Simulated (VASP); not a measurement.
Runs of VASP 6.6.1 on Be2C. The structure is that of space group Fm-3m (No. 225), or close to it. The cells are those of the table. 

```tsv
task	level	cell	k mesh	cutoff (eV)	grid for exact exchange (PRECFOCK)	screening parameter	gap on the mesh (eV)	pressure (GPa)
single point	PBE	a = 3.058 Å, angles 60.0°, 3 atoms	8 × 8 × 8	600	-	-	1.16	0.8
single point	PBE+D3(BJ)	a = 3.058 Å, angles 60.0°, 3 atoms	3 × 4 × 1, shifted	520	-	-	4.43	-8.0
single point	PBE	a = 3.058 Å, angles 60.0°, 3 atoms	3 × 3 × 3	600	-	-	2.37	(a)
single point	HSE06	a = 3.108 Å, angles 60.0°, 3 atoms	4 × 4 × 4	520	Normal	0.2079 1/Å	1.88	-11.6
single point	PBE	a = 2.899 Å, angles 60.0°, 3 atoms	10 × 10 × 10	600	-	-	(b)	44.0
single point	PBE	a = 3.058 Å, angles 60.0°, 3 atoms	6 × 6 × 6	600	-	-	1.16	0.8
```

Alike in all rows: potentials or basis VASP PAW PBE potentials, release 64 (Be, C); no spin polarisation; smearing gaussian 0.1 eV.

Fill in the values left out.

(a) 1.9; (b) 1.22.

Caveats: some runs use coarse meshes; the PAW data sets were made with another functional, which shifts forces and pressure a little (some runs).

A k mesh can miss the band edges.

Time and hardware: 6 timed runs behind this (inputs of 3 atoms) needed 3.4 to 31 s of wall time each (median 5.9 s), on one MPI rank of Intel Xeon 6975P-C (Granite Rapids) or Intel Xeon Platinum 8375C (Ice Lake). The hosts were shared with other jobs.
